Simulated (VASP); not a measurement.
# Sr (Fm-3m) in VASP: notebook

The runs below take Sr through single point, with LDA, PBE.

Everything below comes from runs of VASP 6.6.1. Logs are shortened: lines on timing, memory, paths and dates and some standing lists are left out, and cuts for length are marked.

## Step 1: The cell of the first run

It takes space group Fm-3m (No. 225, cubic). Conventional cell: a = 4.268 Å, b = 4.268 Å, c = 4.268 Å, α = 90.00°, β = 90.00°, γ = 90.00°. Within 4.0 Å of Sr (site symmetry m-3m) lie 12 Sr at 3.02 Å.

## Step 2: Single point, LDA (19.44 Å³/atom)

File INCAR:

```
SYSTEM = Sr
PREC = Accurate
ENCUT = 500
EDIFF = 1E-6
ISMEAR = -1
SIGMA = 0.05
LREAL = .FALSE.
LASPH = .TRUE.
NELM = 120
ALGO = Normal
ISIF = 2
LWAVE = .FALSE.
LCHARG = .TRUE.
LELF = .TRUE.
LVHAR = .TRUE.
NBANDS = 11
GGA_COMPAT = .FALSE.
```

File KPOINTS:

```
Automatic mesh
0
G
  13 13 13
  0 0 0
```

File POSCAR:

```
Sr
1.0
    0.0000000000      2.1340242794      2.1340242794
    2.1340242794      0.0000000000      2.1340242794
    2.1340242794      2.1340242794      0.0000000000
Sr
1
Direct
    0.0000000000      0.0000000000      0.0000000000
```

Potentials or basis: VASP PAW LDA potentials, release 64 (Sr_sv).

On the command line:

```console
> cat potpaw_LDA.64/Sr_sv/POTCAR > POTCAR
> mpirun -np 1 vasp_std > vasp.out
```

OUTCAR:

```text
SYSTEM = Sr
   PREC = Accurate
   ENCUT = 500
   EDIFF = 1E-6
   ISMEAR = -1
   LREAL = .FALSE.
   LASPH = .TRUE.
   NELM = 120
   ISIF = 2

 ion  position               nearest neighbor table
   1  0.000  0.000  0.000-

  LATTYP: Found a face centered cubic cell.
 ALAT       =     4.2680485588

  Lattice vectors:

 A1 = (   0.0000000000,   2.1340242794,   2.1340242794)
 A2 = (   2.1340242794,   0.0000000000,   2.1340242794)
 A3 = (   2.1340242794,   2.1340242794,   0.0000000000)

Analysis of symmetry for initial positions (statically):
=====================================================================
 Subroutine PRICEL returns:
 Original cell was already a primitive cell.

 Routine SETGRP: Setting up the symmetry group for a
 face centered cubic supercell.

 Subroutine GETGRP returns: Found 48 space group operations
 (whereof 48 operations were pure point group operations)
 out of a pool of 48 trial point group operations.

The static configuration has the point symmetry O_h .

Analysis of symmetry for dynamics (positions and initial velocities):
=====================================================================
 Subroutine PRICEL returns:
 Original cell was already a primitive cell.

 Routine SETGRP: Setting up the symmetry group for a
 face centered cubic supercell.

 Subroutine GETGRP returns: Found 48 space group operations
 (whereof 48 operations were pure point group operations)
 out of a pool of 48 trial point group operations.

The dynamic configuration has the point symmetry O_h .

 Subroutine INISYM returns: Found 48 space group operations
 (whereof 48 operations are pure point group operations),
 and found     1 'primitive' translations

----------------------------------------------------------------------------------------

                                     Primitive cell

  volume of cell :      19.4369

  direct lattice vectors                    reciprocal lattice vectors
     0.000000000  2.134024279  2.134024279    -0.234299115  0.234299115  0.234299115
     2.134024279  0.000000000  2.134024279     0.234299115 -0.234299115  0.234299115
     2.134024279  2.134024279  0.000000000     0.234299115  0.234299115 -0.234299115

  length of vectors
     3.017966078  3.017966078  3.017966078     0.405817971  0.405817971  0.405817971

  position of ions in fractional coordinates (direct lattice)
     0.000000000  0.000000000  0.000000000

  ion indices of the primitive-cell ions
   primitive index   ion index
                 1           1

----------------------------------------------------------------------------------------
[... 80 lines left out ...]
   PSTRESS=    0.0 pullay stress
   NELECT =      10.0000    total number of electrons
   NUPDOWN=      -1.0000    fix difference up-down
   EMIN   =  10.00;   EMAX   =-10.00  energy-range for DOS
   EFERMI =   0.00;   METHOD = LEGACY
   ISMEAR =    -1;   SIGMA  =   0.05  broadening in eV -4-tet -1-fermi 0-gaus
   EFERMI_NEDOS =   21; number of points for ismear=-14 and -15
   IALGO  =     38    algorithm
   IMIX   =      4    mixing-type and parameters
     AMIX     =   0.40;   BMIX     =  1.00
     AMIX_MAG =   1.60;   BMIX_MAG =  1.00
  volume/ion in A,a.u.               =      19.44       131.17
  Fermi-wavevector in a.u.,A,eV,Ry     =   1.311794  2.478930 23.412935  1.720802
  Thomas-Fermi vector in A             =   2.442230
   LORBIT       =      0    0 simple, 1 ext, 2 COOP (PROOUT), +10 PAW based schemes
   GGA     = CA    functional components
   LHFCALC =     F    Hartree Fock is set to
   AEXX    =    0.0000 exact exchange contribution
   IVDW    =     0    specifies the selected vdW correction
   LEPSILON=     F    determine dielectric tensor
   LRPA    =     F    only Hartree local field effects (RPA)
 non-spin polarized calculation
  energy-cutoff  :      500.00
  volume of cell :       19.44
 maximum number of plane-waves:       531
 NGX is ok and might be reduce to    24

 number of electron      10.0000000 magnetization

 Free energy of the ion-electron system (eV)
  ---------------------------------------------------
  ext. energy  EPLUGINS =         0.00000000
  ---------------------------------------------------
  free energy    TOTEN  =         0.33880336 eV

  energy without entropy =        0.34701900  energy(sigma->0) =        0.34291118

 E-fermi :   6.5807     XC(G=0): -11.6405

 val. band max:        6.5690015014   @ k =  -0.3846   0.4615   0.1538
 cond. band min:       6.6065310945   @ k =   0.4615   0.3077   0.0769
 fundamental gap:      0.0375295931
 Fermi energy:         6.5806903653

 k-point     1 :       0.0000    0.0000    0.0000
  band No.  band energies     occupation
      1     -29.3300      2.00000
      2      -9.2301      2.00000
      3      -9.2301      2.00000
      4      -9.2301      2.00000
      5       3.4542      2.00000
      6       9.9349      0.00000
      7       9.9349      0.00000
      8       9.9349      0.00000
      9      14.1724      0.00000
     10      14.1724      0.00000
     11      17.7077      0.00000
[... 309 lines left out ...]
 k-point    24 :       0.4615    0.1538    0.0000
  band No.  band energies     occupation
      1     -28.4417      2.00000
      2     -12.7044      2.00000
      3     -10.2183      2.00000
      4      -9.9183      2.00000
      5       5.8645      2.00000
      6       8.0920      0.00000
      7      10.4718      0.00000
      8      10.7214      0.00000
      9      16.8492      0.00000
     10      17.6615      0.00000
     11      20.1892      0.00000

 [... further k-points ...]

------------------------ aborting loop because EDIFF is reached ----------------------------------------

  FORCE on cell =-STRESS in cart. coord.  units (eV):
  Direction    XX          YY          ZZ          XY          YZ          ZX
  --------------------------------------------------------------------------------------
  -------------------------------------------------------------------------------------
  Total        5.3508412      5.3508412      5.3508412      0.0000000     -0.0000000     -0.0000000
  in kB      441.0670172    441.0670172    441.0670172      0.0000000     -0.0000000     -0.0000000
  external PRESSURE =     441.0670172 kB  Pullay stress =       0.0000000 kB

 VOLUME and BASIS-vectors are now :
 -----------------------------------------------------------------------------
  energy-cutoff  :      500.00
  volume of cell :       19.44
      direct lattice vectors                 reciprocal lattice vectors
     0.000000000  2.134024279  2.134024279    -0.234299115  0.234299115  0.234299115
     2.134024279  0.000000000  2.134024279     0.234299115 -0.234299115  0.234299115
     2.134024279  2.134024279  0.000000000     0.234299115  0.234299115 -0.234299115

 POSITION                                       TOTAL-FORCE (eV/Angst)
 -----------------------------------------------------------------------------------
      0.00000      0.00000      0.00000         0.000000     -0.000000      0.000000
 -----------------------------------------------------------------------------------
    total drift:                               -0.000000      0.000000      0.000000

  FREE ENERGIE OF THE ION-ELECTRON SYSTEM (eV)
  ---------------------------------------------------
  free  energy   TOTEN  =         0.3388033558 eV

  energy  without entropy=        0.3470190010  energy(sigma->0) =        0.34291118
```

Run time: 12 s. Hardware: 1 thread of Intel Xeon 8481C, shared host; peak memory 0.14 GiB.

Results:

```yaml
Free_energy: 0.3388 eV
Pressure: 44.1 GPa
Band_gap_on_the_k_mesh: zero (bands 5 and 6 overlap by 2.49 eV)
```

Caveat: the cell stands under pressure.

## Step 3: Single point, PBE

File INCAR:

```
SYSTEM = Sr
PREC = Accurate
ENCUT = 520
EDIFF = 1E-7
ISMEAR = -4
SIGMA = 0.1
LREAL = .False.
LASPH = .True.
NELM = 100
ALGO = Normal
ISIF = 2
LWAVE = .False.
LCHARG = .False.
GGA = PE
NBANDS = 11
ISYM = 0
```

File KPOINTS:

```
Automatic mesh
0
Gamma
  13 13 13
  0.5 0.5 0.5
```

POSCAR is that of step 2.

Potentials or basis: VASP PAW PBE potentials, release 64 (Sr_sv).

On the command line:

```console
> cat potpaw_PBE.64/Sr_sv/POTCAR > POTCAR
> mpirun -np 1 vasp_std > vasp.out
```

Wall time 7.7 min (1 thread of Intel Xeon (Emerald Rapids), shared host); peak memory 1 GiB.

Results (log left out):

```yaml
Free_energy: 1.3602 eV
Pressure: 52.9 GPa
Band_gap_on_the_k_mesh: zero (bands 5 and 6 overlap by 2.61 eV)
```

Levels at points of the mesh, in eV from the Fermi level:
| k point | band 2 | band 3 | band 4 | band 5 | band 6 | band 7 | band 8 | band 9 |
| --- | --- | --- | --- | --- | --- | --- | --- | --- |
| (0.50, 0.50, 0.50) | -19.78 | -16.36 | -16.36 | -1.60 | 2.92 | 2.92 | 5.41 | 10.89 |
| (0.50, 0.00, 0.00) | -19.78 | -16.36 | -16.36 | -1.60 | 2.92 | 2.92 | 5.41 | 10.89 |
| (0.00, 0.00, 0.50) | -19.79 | -16.36 | -16.36 | -1.60 | 2.92 | 2.92 | 5.40 | 10.89 |
| (0.00, 0.50, 0.00) | -19.78 | -16.36 | -16.36 | -1.60 | 2.92 | 2.92 | 5.41 | 10.89 |

Caveat: the cell stands under pressure; tetrahedron occupations give inexact forces and stress in metals.

## Step 4: Single point, LDA

This run uses another cell than the first one, of 48.59 Å³/atom.

File INCAR:

```
ALGO = Normal
EDIFF = 1E-7
ENCUT = 520
ISIF = 2
ISMEAR = -1
LASPH = True
LCHARG = False
LREAL = False
LWAVE = False
NBANDS = 11
NELM = 100
PREC = Accurate
SIGMA = 0.05
```

File KPOINTS:

```
k-points
0
Gamma
  13 13 13
```

File POSCAR:

```
Sr
1.0
    0.0000000000      2.8963165491      2.8963165491
    2.8963165491      0.0000000000      2.8963165491
    2.8963165491      2.8963165491      0.0000000000
Sr
1
Direct
    0.0000000000      0.0000000000      0.0000000000
```

Potentials or basis: VASP PAW LDA potentials, release 64 (Sr_sv).

On the command line:

```console
> cat potpaw_LDA.64/Sr_sv/POTCAR > POTCAR
> mpirun -np 1 vasp_std > vasp.out
```

It took 29 s on 1 thread of Intel Xeon 8481C, shared host; peak memory 0.17 GiB.

It converged, with:

```
Free energy : -1.9015 eV
Pressure    : 0.0 GPa
```

Levels at points of the mesh, in eV from the Fermi level:
```tsv
k point	band 1	band 2	band 3	band 4	band 5	band 6	band 7	band 8	band 9	band 10
(0.00, 0.00, 0.00)	-36.26	-18.21	-18.21	-18.21	-3.87	2.34	2.34	2.34	4.01	4.01
```

## Step 5: Summary

```csv
level,potentials or basis,cell,k mesh,cutoff (eV),smearing,gap on the mesh (eV),pressure (GPa)
LDA,"VASP PAW LDA potentials, release 64 (Sr_sv)","a = 3.018 Å, angles 60.0°, 1 atom",13 × 13 × 13,500,fermi-dirac 0.05 eV,none,44.1
PBE,"VASP PAW PBE potentials, release 64 (Sr_sv)","a = 3.018 Å, angles 60.0°, 1 atom","13 × 13 × 13, shifted",520,tetrahedron,none,52.9
LDA,"VASP PAW LDA potentials, release 64 (Sr_sv)","a = 4.096 Å, angles 60.0°, 1 atom",13 × 13 × 13,520,fermi-dirac 0.05 eV,-,0.0
```

Alike in all rows: task single point; no spin polarisation.

Caveats: the cell stands under pressure (at least some runs); tetrahedron occupations give inexact forces and stress in metals (at least some runs).

Absolute energies hang on the potentials; compare differences alone.

The gap in the log of VASP goes by the Fermi energy; the results here count the filled bands.